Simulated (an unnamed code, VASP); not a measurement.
One calculation of MoS2, two programs

Contents of INCAR:

```
PREC = Accurate ; ENCUT = 520
EDIFF = 1E-8 ; ISMEAR = -1
SIGMA = 0.05 ; LREAL = False
LASPH = True ; NELM = 100
ALGO = Normal ; ISIF = 2
LWAVE = False ; LCHARG = False
GGA = PE ; LEFG = True
NBANDS = 20
```

File KPOINTS:

```
regular mesh
0
Gamma
  10 10 10
```

The input POSCAR:

```
MoS2
1.0
    1.5814998900      0.9130793900      6.1233282100
   -1.5814998900      0.9130793900      6.1233282100
    0.0000000000     -1.8261587800      6.1233282100
Mo S
1 2
Direct
    0.0000000000      0.0000000000      0.0000000000
    0.7484000000      0.7484000000      0.7484000000
    0.5849000000      0.5849000000      0.5849000000
```

The input input.yaml:

```yaml
crystal:
  lattice:
    - [1.58149989, 0.91307939, 6.12332821]
    - [-1.58149989, 0.91307939, 6.12332821]
    - [0.0, -1.82615878, 6.12332821]
  atoms:
    - { symbol: Mo, position: [0.0, 0.0, 0.0] }
    - { symbol: S, position: [0.7484, 0.7484, 0.7484] }
    - { symbol: S, position: [0.5849, 0.5849, 0.5849] }
kpoints:
  mp_grid: { grid: [10, 10, 10] }
scf:
  occupations: { method: fermi_dirac, width: 0.05 }
hamiltonian:
  xc: pbe
  pseudopotentials: { kind: all_electron, datasets: crystal }
output:
  forces: true
  stress: true
  eigenvalues: true
  efg: {}
  elf: true
  volumetric_format: npy
```

Alike in both runs: task electric field gradients; functional PBE; k mesh 10 × 10 × 10; occupations fermi-dirac, width 0.05 eV; no spin polarisation.

|  | VASP | unnamed code |
| --- | --- | --- |
| version | VASP 6.6.1 | unnamed code |
| potentials or method | VASP PAW PBE potentials, release 64 (Mo_sv, S), cutoff 520 eV | all-electron PAW datasets made for the crystal |

```csv
,VASP,unnamed code,unnamed code less VASP
gap on the k mesh at the Fermi level (eV),0.82,0.80,-0.015
least direct gap on the mesh (eV),1.92,1.92,-0.003
pressure (GPa),9.1,9.3,+0.18
"traceless stress, the component that is largest in VASP (GPa)",4.62,4.67,+0.045
rms of the force components (eV/Å),0.599,0.609,+0.0093
size of Vzz on the site where it differs most (V/Å²),93.4,90.9,-2.53
```

Atom by atom the forces differ by 0.009 eV/Å (rms over components). The unnamed code ran all-electron here, and VASP with PAW potentials.

Run times:

- unnamed code: 18 s of wall time on 2 threads of an Arm Neoverse V2, started by `dft run input.yaml --threads 2 --pin off --max-ram 6144MiB --backend cpu --events-out ev --progress --plain --runs-dir out`.

Each time is that of a single run on a host shared with other jobs, which can slow it. A run may also have computed things that aren't shown. The unnamed code was a development build.
